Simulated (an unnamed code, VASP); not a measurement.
Two plane-wave programs on In3Se

INCAR

```
SYSTEM = In3Se
PREC = Accurate
ENCUT = 520
EDIFF = 1E-6
ISMEAR = 0
SIGMA = 0.15
LREAL = .FALSE.
LASPH = .TRUE.
NELM = 80
ALGO = Normal
ISIF = 2
LWAVE = .FALSE.
LCHARG = .TRUE.
GGA = PS
IVDW = 12
LELF = .TRUE.
LVHAR = .TRUE.
NBANDS = 30
```

File KPOINTS:

```
Automatic mesh
0
G
  10 10 10
  0 0 0
```

File POSCAR:

```
In3Se
1.0
    4.5873534318      0.0000000000      0.0000000000
    0.0000000000      4.5873534318      0.0000000000
    0.0000000000      0.0000000000      4.4965238338
In Se
3 1
Direct
    0.0000000000      0.5000000000      0.5000000000
    0.5000000000      0.0000000000      0.5000000000
    0.5000000000      0.5000000000      0.0000000000
    0.0000000000      0.0000000000      0.0000000000
```

Input for the unnamed code:

```yaml
crystal:
  lattice:
    - [4.5873534318, 0.0, 0.0]
    - [0.0, 4.5873534318, 0.0]
    - [0.0, 0.0, 4.4965238338]
  atoms:
    - { symbol: In, position: [0.0, 0.5, 0.5] }
    - { symbol: In, position: [0.5, 0.0, 0.5] }
    - { symbol: In, position: [0.5, 0.5, 0.0] }
    - { symbol: Se, position: [0.0, 0.0, 0.0] }
basis:
  ecutwfc: 420
kpoints:
  mp_grid: { grid: [10, 10, 10] }
hamiltonian:
  xc: pbesol
  pseudopotentials: { kind: paw, paw: { folder: soft_1 } }
  dispersion: d3bj
scf:
  occupations: { method: gaussian, width: 0.15 }
output:
  forces: true
  stress: true
  eigenvalues: true
```

Alike in both runs: task single point; functional PBEsol; dispersion D3(BJ); k mesh 10 × 10 × 10; occupations gaussian, width 0.15 eV; no spin polarisation.

|  | VASP | unnamed code |
| --- | --- | --- |
| version | VASP 6.6.1 | unnamed code |
| potentials or method | VASP PAW PBE potentials, release 64 (In_d, Se) | scalar-relativistic, plane waves, PAW |
| plane-wave cutoff (eV) | 520 | 420 |
| valence electrons in the cell | 45 | 55 |

|  | VASP | unnamed code | unnamed code less VASP |
| --- | --- | --- | --- |
| gap on the k mesh at the Fermi level (eV) | none | none | - |
| pressure (GPa) | 1.1 | 1.1 | 0.00 |

VASP's potentials were made for PBE, not for PBEsol, and the unnamed code warns of the same on its side. A gap of «none» marks a metal or a gap that the smearing closes. VASP's potentials hold 45 valence electrons a cell and the unnamed code's 55, so a difference there can come from the potentials and not from the codes.

Time and hardware:

|  | unnamed code | VASP |
| --- | --- | --- |
| wall time | 5.8 s | not given |
| run on | 2 threads | 1 core |
| processor | Intel Xeon 6975P-C (Granite Rapids) | AMD EPYC 9R45 (Zen 5) |
| launch command | `dft run input.yaml --threads 2 --pin off --max-ram 4096MiB --backend cpu --events-out ev --progress --plain --runs-dir out` | `mpirun -np 1 vasp_std > vasp.out` |

Each run was timed once on a shared host, so it is rough. A run may also have computed things that aren't shown. The unnamed code was a development build.
